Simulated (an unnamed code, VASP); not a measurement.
TiSi2: VASP beside the unnamed code

```xyz
6
Lattice="0.0000 4.1722 4.3176 2.4179 0.0000 4.3176 2.4179 4.1722 0.0000" Properties=species:S:1:pos:R:3 pbc="T T T"
Ti    3.6269    6.2583    6.4764
Ti    2.4179    4.1722    4.3176
Si    1.2090    0.6926    2.1588
Si    1.2090    3.4796    2.1588
Si    2.4179    1.3935    4.3176
Si    2.4179    6.9509    4.3176
```

Change from the starting cell: volume scaled by 1.04, crystal datasets.

Alike in both runs: task electric field gradients; functional PBE; k mesh 8 × 8 × 8; occupations fermi-dirac, width 0.08 eV; no spin polarisation.

|  | VASP | unnamed code |
| --- | --- | --- |
| version | VASP 6.6.1 | unnamed code |
| potentials or method | VASP PAW PBE potentials, release 64 (Ti_sv, Si), cutoff 520 eV | all-electron PAW with datasets made for the crystal, scalar-relativistic |

```tsv
	VASP	unnamed code	unnamed code less VASP
pressure (GPa)	-3.2	-3.2	+0.03
traceless stress, the component that is largest in VASP (GPa)	-1.24	-1.25	-0.003
rms of the force components (eV/Å)	0.090	0.089	-0.0004
size of Vzz on the site where it differs most (V/Å²)	10.2	11.2	+0.96
```

Atom by atom the forces differ by 0.000 eV/Å (rms over components). The unnamed code ran all-electron here, and VASP with PAW potentials.

Time and hardware:

|  | VASP | unnamed code |
| --- | --- | --- |
| wall time | not given | 8.9 s |
| run on | 1 core | 2 threads |
| processor | Intel Xeon Platinum 8488C (Sapphire Rapids) | Intel Xeon 6975P-C (Granite Rapids) |
| launch command | `mpirun -np 1 vasp_std > vasp.out` | `dft run input.yaml --threads 2 --pin off --max-ram 6144MiB --backend cpu --events-out ev --progress --plain --runs-dir out` |

Each run was timed once on a shared host, so it is rough. A run may also have computed things that aren't shown. The unnamed code was a development build.
